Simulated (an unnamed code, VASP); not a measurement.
## Two plane-wave programs on InP

INCAR

```
PREC = Accurate
ENCUT = 520
EDIFF = 1E-6
ISMEAR = 0
SIGMA = 0.02
LREAL = F
LASPH = T
NELM = 80
ALGO = Normal
ISIF = 2
LWAVE = F
LCHARG = F
GGA = CA
NBANDS = 16
```

File KPOINTS:

```
regular mesh
0
Gamma
  10 10 10
```

POSCAR

```
InP
1.0
    0.0000000000      2.9422846039      2.9422846039
    2.9422846039      0.0000000000      2.9422846039
    2.9422846039      2.9422846039      0.0000000000
In P
1 1
Direct
    0.0000000000      0.0000000000      0.0000000000
    0.7500000000      0.7500000000      0.7500000000
```

Input for the unnamed code:

```yaml
crystal:
  lattice:
    - [0.0, 2.9422846039, 2.9422846039]
    - [2.9422846039, 0.0, 2.9422846039]
    - [2.9422846039, 2.9422846039, 0.0]
  atoms:
    - { symbol: In, position: [0.0, 0.0, 0.0] }
    - { symbol: P, position: [0.75, 0.75, 0.75] }
basis:
  ecutwfc: 420
kpoints:
  mp_grid: { grid: [10, 10, 10] }
hamiltonian:
  xc: lda
  pseudopotentials: { kind: paw, paw: { folder: soft_1 } }
scf:
  occupations: { method: gaussian, width: 0.02 }
output:
  forces: true
  stress: true
  eigenvalues: true
```

Alike in both runs: task single point; functional LDA; k mesh 10 × 10 × 10; occupations gaussian, width 0.02 eV; no spin polarisation.

|  | VASP | unnamed code |
| --- | --- | --- |
| version | VASP 6.6.1 | unnamed code |
| potentials or method | VASP PAW LDA potentials, release 64 (In_d, P), cutoff 520 eV | scalar-relativistic, plane waves, PAW |
| valence electrons in the cell | 18 | 18 |

VASP gave:

| Quantity | Value |
| --- | --- |
| gap on the k mesh at the Fermi level (eV) | 0.45 |
| least direct gap on the mesh (eV) | 0.45 |
| pressure (GPa) | -2.0 |

Task: Which values does the unnamed code return?

Result: gap on the k mesh at the Fermi level (eV): 0.41; least direct gap on the mesh (eV): 0.41; pressure (GPa): -2.0.

LDA's correlation is that of Perdew and Zunger in VASP and of Perdew and Wang (1992) in the unnamed code.

How long it took:

|  | unnamed code | VASP |
| --- | --- | --- |
| wall time | 1.1 s | not given |
| run on | 4 threads | 1 core |
| processor | Intel Xeon Platinum 8375C (Ice Lake) | Intel Xeon 8259CL |
| launch command | `dft run input.yaml --threads 4 --pin off --max-ram 10240MiB --backend cpu --events-out ev --progress --plain --runs-dir out` | `mpirun -np 1 vasp_std > vasp.out` |

Each run was timed once on a host shared with other jobs, which can slow it. A run may also have computed things that aren't shown. The unnamed code was a development build.
